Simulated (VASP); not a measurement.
# SmTa3Cl2 (P-62m) in VASP: single point with PBE

Aim: the single point of SmTa3Cl2 with PBE.

Everything below comes from runs of VASP 6.6.1. Logs are shortened: lines on timing, memory, paths and dates and some standing lists are left out, and cuts for length are marked.

### 1 The cell of the first run

It takes space group P-62m (No. 189, hexagonal). The conventional cell has a = 4.822 Å, b = 4.822 Å, c = 9.660 Å, α = 90.00°, β = 90.00°, γ = 120.00°. Sm (site symmetry -62m) has 2 Cl at 2.70 Å within 3.6 Å. Within 3.5 Å of Ta (site symmetry m2m) lie 2 Cl at 2.68 Å and 6 Ta at 2.77 to 2.80 Å. Within 3.5 Å of Cl (site symmetry 3m) lie 3 Ta at 2.68 Å and 1 Sm at 2.70 Å.

The cell was built from a structure type or drawn by symmetry, and may not be a known phase.

### 2 Single point, PBE

Contents of INCAR:

```
PREC = Accurate
ENCUT = 500
EDIFF = 1E-6
ISMEAR = 0
SIGMA = 0.2
LREAL = False
LASPH = True
NELM = 200
ALGO = Normal
ISIF = 2
LWAVE = False
LCHARG = False
GGA = PE
NBANDS = 38
GGA_COMPAT = False
LMAXMIX = 6
```

Contents of KPOINTS:

```
Automatic mesh
0
Gamma
  4 4 2
```

Contents of POSCAR:

```
SmTa3Cl2
1.0
    4.8217183775     -0.0000000031      0.0000000000
   -2.4108591861      4.1757306063      0.0000000000
    0.0000000000      0.0000000000      9.6599135662
Sm Ta Cl
1 3 2
Direct
    0.0000000000      0.0000000000      0.5000000000
    0.3358444797      0.0000000000      0.0000000000
    0.0000000000      0.3358444797      0.0000000000
    0.6641555203      0.6641555203      0.0000000000
    0.0000000000      0.0000000000      0.2206346451
    0.0000000000      0.0000000000      0.7793653549
```

Potentials or basis: VASP PAW PBE potentials, release 64 (Sm_3, Ta_pv, Cl), 4f in core.

Launch:

```bash
> cat potpaw_PBE.64/Sm_3/POTCAR potpaw_PBE.64/Ta_pv/POTCAR potpaw_PBE.64/Cl/POTCAR > POTCAR
> mpirun -np 1 vasp_std > vasp.out
```

OUTCAR:

```text
PREC = Accurate
   ENCUT = 500
   EDIFF = 1E-6
   ISMEAR = 0
   LREAL = False
   LASPH = True
   NELM = 200
   ISIF = 2
   GGA = PE

 ion  position               nearest neighbor table
   1  0.000  0.000  0.500-   5 2.70   6 2.70
   2  0.336  0.000  0.000-   5 2.68   6 2.68   3 2.77   4 2.77   3 2.77   4 2.77   4 2.80   3 2.80

   3  0.000  0.336  0.000-   5 2.68   6 2.68   2 2.77   2 2.77   4 2.77   4 2.77   4 2.80   2 2.80

   4  0.664  0.664  0.000-   5 2.68   6 2.68   2 2.77   3 2.77   2 2.77   3 2.77   3 2.80   2 2.80

   5  0.000  0.000  0.221-   4 2.68   3 2.68   2 2.68   1 2.70
   6  0.000  0.000  0.779-   4 2.68   3 2.68   2 2.68   1 2.70

  LATTYP: Found a hexagonal cell.
 ALAT       =     4.8217183775
 C/A-ratio  =     2.0034172073

  Lattice vectors:

 A1 = (   4.8217183775,  -0.0000000031,   0.0000000000)
 A2 = (  -2.4108591861,   4.1757306063,   0.0000000000)
 A3 = (   0.0000000000,   0.0000000000,   9.6599135662)

Analysis of symmetry for initial positions (statically):
=====================================================================
 Subroutine PRICEL returns:
 Original cell was already a primitive cell.

 Routine SETGRP: Setting up the symmetry group for a
 hexagonal supercell.

 Subroutine GETGRP returns: Found 12 space group operations
 (whereof 12 operations were pure point group operations)
 out of a pool of 24 trial point group operations.

The static configuration has the point symmetry D_3h.

Analysis of symmetry for dynamics (positions and initial velocities):
=====================================================================
 Subroutine PRICEL returns:
 Original cell was already a primitive cell.

 Routine SETGRP: Setting up the symmetry group for a
 hexagonal supercell.

 Subroutine GETGRP returns: Found 12 space group operations
 (whereof 12 operations were pure point group operations)
 out of a pool of 24 trial point group operations.

The dynamic configuration has the point symmetry D_3h.

 Subroutine INISYM returns: Found 12 space group operations
 (whereof 12 operations are pure point group operations),
 and found     1 'primitive' translations

----------------------------------------------------------------------------------------

                                     Primitive cell

  volume of cell :     194.4946

  direct lattice vectors                    reciprocal lattice vectors
     4.821718377 -0.000000003  0.000000000     0.207394941  0.119739525  0.000000000
    -2.410859186  4.175730606  0.000000000     0.000000000  0.239479050  0.000000000
     0.000000000  0.000000000  9.659913566     0.000000000  0.000000000  0.103520595

  length of vectors
     4.821718377  4.821718377  9.659913566     0.239479050  0.239479050  0.103520595

  position of ions in fractional coordinates (direct lattice)
     0.000000000  0.000000000  0.500000000
     0.335844480  0.000000000  0.000000000
     0.000000000  0.335844480  0.000000000
     0.664155520  0.664155520  0.000000000
     0.000000000  0.000000000  0.220634645
     0.000000000  0.000000000  0.779365355

  ion indices of the primitive-cell ions
   primitive index   ion index
                 1           1
                 2           2
                 3           3
                 4           4
                 5           5
                 6           6

----------------------------------------------------------------------------------------

 KPOINTS: Automatic mesh

Automatic generation of k-mesh.
 Grid dimensions read from file:
 generate k-points for:    4    4    2

 Generating k-lattice:

  Cartesian coordinates                     Fractional coordinates (reciprocal lattice)
     0.051848735  0.029934881  0.000000000     0.250000000  0.000000000  0.000000000
     0.000000000  0.059869763  0.000000000     0.000000000  0.250000000  0.000000000
     0.000000000  0.000000000  0.051760297     0.000000000  0.000000000  0.500000000

  Length of vectors
     0.059869763  0.059869763  0.051760297

  Shift w.r.t. Gamma in fractional coordinates (k-lattice)
     0.000000000  0.000000000  0.000000000

 Subroutine IBZKPT returns following result:
 ===========================================

 Found      8 irreducible k-points:

 Following reciprocal coordinates:
            Coordinates               Weight
  0.000000  0.000000  0.000000      1.000000
  0.250000  0.000000  0.000000      6.000000
  0.500000  0.000000  0.000000      3.000000
  0.250000  0.250000  0.000000      6.000000
  0.000000  0.000000  0.500000      1.000000
  0.250000  0.000000  0.500000      6.000000
  0.500000  0.000000  0.500000      3.000000
  0.250000  0.250000  0.500000      6.000000
   k-points           NKPTS =      8   k-points in BZ     NKDIM =      8   number of bands    NBANDS=     38
   number of dos      NEDOS =    301   number of ions     NIONS =      6
   total plane-waves  NPLWV =  90720
   dimension x,y,z NGX =    36 NGY =   36 NGZ =   70
   dimension x,y,z NGXF=    72 NGYF=   72 NGZF=  140
   ions per type =               1   3   2
   NGX,Y,Z   is equivalent  to a cutoff of  12.41, 12.41, 12.05 a.u.
   NGXF,Y,Z  is equivalent  to a cutoff of  24.82, 24.82, 24.09 a.u.
 SYSTEM =  unknown system
   PREC   = accura    normal or accurate (medium, high low for compatibility)
   ISTART =      0    job   : 0-new  1-cont  2-samecut
   ICHARG =      2    charge: 1-file 2-atom 10-const
   ISPIN  =      1    spin polarized calculation?
   LNONCOLLINEAR =      F non collinear calculations
   LSORBIT =      F    spin-orbit coupling
   LASPH  =      T    aspherical Exc in radial PAW
   ENCUT  =  500.0 eV  36.75 Ry    6.06 a.u.   8.79  8.79 17.61*2*pi/ulx,y,z
   NELM   =    200;   NELMIN=  2; NELMDL= -5     # of ELM steps
   EDIFF  = 0.1E-05   stopping-criterion for ELM
   LREAL  =      F    real-space projection
   EDIFFG = 0.1E-04   stopping-criterion for IOM
   NSW    =      0    number of steps for IOM
   IBRION =     -1    ionic relax: 0-MD 1-quasi-New 2-CG
   NFREE  =      0    steps in history (QN), initial steepest desc. (CG)
   ISIF   =      2    stress and relaxation
   ISYM   =      2    0-nonsym 1-usesym 2-fastsym
   POTIM  = 0.5000    time-step for ionic-motion
   TEBEG  =    0.0;   TEEND  =   0.0 temperature during run
   PSTRESS=    0.0 pullay stress
   NELECT =      58.0000    total number of electrons
   NUPDOWN=      -1.0000    fix difference up-down
   EMIN   =  10.00;   EMAX   =-10.00  energy-range for DOS
   EFERMI =   0.00;   METHOD = LEGACY
   ISMEAR =     0;   SIGMA  =   0.20  broadening in eV -4-tet -1-fermi 0-gaus
   EFERMI_NEDOS =   21; number of points for ismear=-14 and -15
   IALGO  =     38    algorithm
   IMIX   =      4    mixing-type and parameters
     AMIX     =   0.40;   BMIX     =  1.00
     AMIX_MAG =   1.60;   BMIX_MAG =  1.00
  volume/ion in A,a.u.               =      32.42       218.75
  Fermi-wavevector in a.u.,A,eV,Ry     =   1.093742  2.066873 16.276269  1.196272
  Thomas-Fermi vector in A             =   2.230033
   LORBIT       =      0    0 simple, 1 ext, 2 COOP (PROOUT), +10 PAW based schemes
   GGA     = PE    functional components
   LHFCALC =     F    Hartree Fock is set to
   AEXX    =    0.0000 exact exchange contribution
   IVDW    =     0    specifies the selected vdW correction
   LEPSILON=     F    determine dielectric tensor
   LRPA    =     F    only Hartree local field effects (RPA)
 non-spin polarized calculation
 Gauss-broadening in eV      SIGMA  =   0.20
  energy-cutoff  :      500.00
  volume of cell :      194.49
 maximum number of plane-waves:      4972
 NGX is ok and might be reduce to    36
   NGX = 17   NGY = 17   NGZ = 35

 number of electron      58.0000003 magnetization

 Free energy of the ion-electron system (eV)
  ---------------------------------------------------
  ext. energy  EPLUGINS =         0.00000000
  ---------------------------------------------------
  free energy    TOTEN  =       -40.24873371 eV

  energy without entropy =      -40.10829245  energy(sigma->0) =      -40.17851308

 E-fermi :   2.7108     XC(G=0):  -8.6012

 val. band max:        2.6791210059   @ k =   0.2500   0.0000   0.0000
 cond. band min:       2.7553659749   @ k =   0.2500   0.2500   0.0000
 fundamental gap:      0.0762449689
 Fermi energy:         2.7107715001

 k-point     1 :       0.0000    0.0000    0.0000
  band No.  band energies     occupation
      1     -40.4680      2.00000
      2     -32.3490      2.00000
      3     -32.0858      2.00000
      4     -32.0858      2.00000
      5     -32.0699      2.00000
      6     -32.0122      2.00000
[... 30 lines left out ...]
     37       4.2750      0.00000
     38       4.2750      0.00000

 k-point     2 :       0.2500    0.0000    0.0000
  band No.  band energies     occupation
      1     -40.4676      2.00000
      2     -32.3282      2.00000
      3     -32.3049      2.00000
      4     -32.1694      2.00000
      5     -32.1155      2.00000
      6     -32.1015      2.00000
[... 30 lines left out ...]
     37       4.3786      0.00000
     38       4.4656      0.00000

 k-point     3 :       0.5000    0.0000    0.0000
  band No.  band energies     occupation
      1     -40.4672      2.00000
      2     -32.4405      2.00000
      3     -32.2088      2.00000
      4     -32.1994      2.00000
      5     -32.1151      2.00000
      6     -31.8828      2.00000
[... 30 lines left out ...]
     37       4.6390      0.00000
     38       4.7854      0.00000

 k-point     4 :       0.2500    0.2500    0.0000
  band No.  band energies     occupation
      1     -40.4672      2.00000
      2     -32.2634      2.00000
      3     -32.2336      2.00000
      4     -32.1912      2.00000
      5     -32.1470      2.00000
      6     -32.1427      2.00000
[... 30 lines left out ...]
     37       4.6334      0.00000
     38       4.7725      0.00000

 k-point     5 :       0.0000    0.0000    0.5000
  band No.  band energies     occupation
      1     -40.4680      2.00000
      2     -32.3490      2.00000
      3     -32.0858      2.00000
      4     -32.0858      2.00000
      5     -32.0700      2.00000
      6     -32.0122      2.00000
[... 30 lines left out ...]
     37       3.6364      0.00000
     38       3.7700      0.00000

 k-point     6 :       0.2500    0.0000    0.5000
  band No.  band energies     occupation
      1     -40.4676      2.00000
      2     -32.3282      2.00000
      3     -32.3049      2.00000
      4     -32.1694      2.00000
      5     -32.1155      2.00000
      6     -32.1015      2.00000
[... 30 lines left out ...]
     37       4.1466      0.00000
     38       4.3210      0.00000

 k-point     7 :       0.5000    0.0000    0.5000
  band No.  band energies     occupation
      1     -40.4672      2.00000
      2     -32.4405      2.00000
      3     -32.2088      2.00000
      4     -32.1994      2.00000
      5     -32.1151      2.00000
      6     -31.8828      2.00000
[... 30 lines left out ...]
     37       4.7364      0.00000
     38       5.1021      0.00000

 k-point     8 :       0.2500    0.2500    0.5000
  band No.  band energies     occupation
      1     -40.4672      2.00000
      2     -32.2634      2.00000
      3     -32.2336      2.00000
      4     -32.1912      2.00000
      5     -32.1470      2.00000
      6     -32.1427      2.00000
[... 30 lines left out ...]
     37       4.8327      0.00000
     38       5.0089      0.00000

------------------------ aborting loop because EDIFF is reached ----------------------------------------

  FORCE on cell =-STRESS in cart. coord.  units (eV):
  Direction    XX          YY          ZZ          XY          YZ          ZX
  --------------------------------------------------------------------------------------
  -------------------------------------------------------------------------------------
  Total        0.0172158      0.0172158      0.3585499     -0.0000000     -0.0000000      0.0000000
  in kB        0.1418175      0.1418175      2.9536066     -0.0000000     -0.0000000      0.0000000
  external PRESSURE =       1.0790805 kB  Pullay stress =       0.0000000 kB

 VOLUME and BASIS-vectors are now :
 -----------------------------------------------------------------------------
  energy-cutoff  :      500.00
  volume of cell :      194.49
      direct lattice vectors                 reciprocal lattice vectors
     4.821718377 -0.000000003  0.000000000     0.207394941  0.119739525  0.000000000
    -2.410859186  4.175730606  0.000000000     0.000000000  0.239479050  0.000000000
     0.000000000  0.000000000  9.659913566     0.000000000  0.000000000  0.103520595

 POSITION                                       TOTAL-FORCE (eV/Angst)
 -----------------------------------------------------------------------------------
      0.00000      0.00000      4.82996        -0.000000     -0.000000      0.000000
      1.61935     -0.00000      0.00000         0.040672     -0.000000      0.000000
     -0.80967      1.40240      0.00000        -0.020336      0.035223      0.000000
      1.60119      2.77333      0.00000        -0.020336     -0.035223      0.000000
      0.00000      0.00000      2.13131         0.000000      0.000000     -0.027572
      0.00000      0.00000      7.52860         0.000000      0.000000      0.027572
 -----------------------------------------------------------------------------------
    total drift:                                0.000000      0.000000      0.000000

  FREE ENERGIE OF THE ION-ELECTRON SYSTEM (eV)
  ---------------------------------------------------
  free  energy   TOTEN  =       -40.2487337092 eV

  energy  without entropy=      -40.1082924517  energy(sigma->0) =      -40.17851308
```

Wall time 54 s (1 thread of Intel Xeon Platinum 8259CL at 2.50GHz (Skylake/Cascade Lake), shared host); peak memory 0.31 GiB.

Results:

```yaml
Free_energy: -40.2487 eV
Pressure: 0.1 GPa
Largest_force: 0.041 eV/Å
Band_gap_on_the_k_mesh: zero (bands 29 and 30 overlap by 0.66 eV)
```

Forces in eV/Å, atoms in the order of the input:
```
Sm   0.000  0.000  0.000
Ta   0.041  0.000  0.000
Ta  -0.020  0.035  0.000
Ta  -0.020 -0.035  0.000
Cl   0.000  0.000 -0.028
Cl   0.000  0.000  0.028
```

Stress tensor (GPa, compression positive):
```
0.01 0.00 0.00
0.00 0.01 0.00
0.00 0.00 0.30
```

Caveat: the k points lie up to 0.38 Å⁻¹ apart, too coarse for converged energies and pressures of a metal; spin-orbit coupling is left out, which moves the levels of the heavy elements; the 4f electrons are frozen in the core, so they carry no moment and show no levels; the run has no spin polarisation.
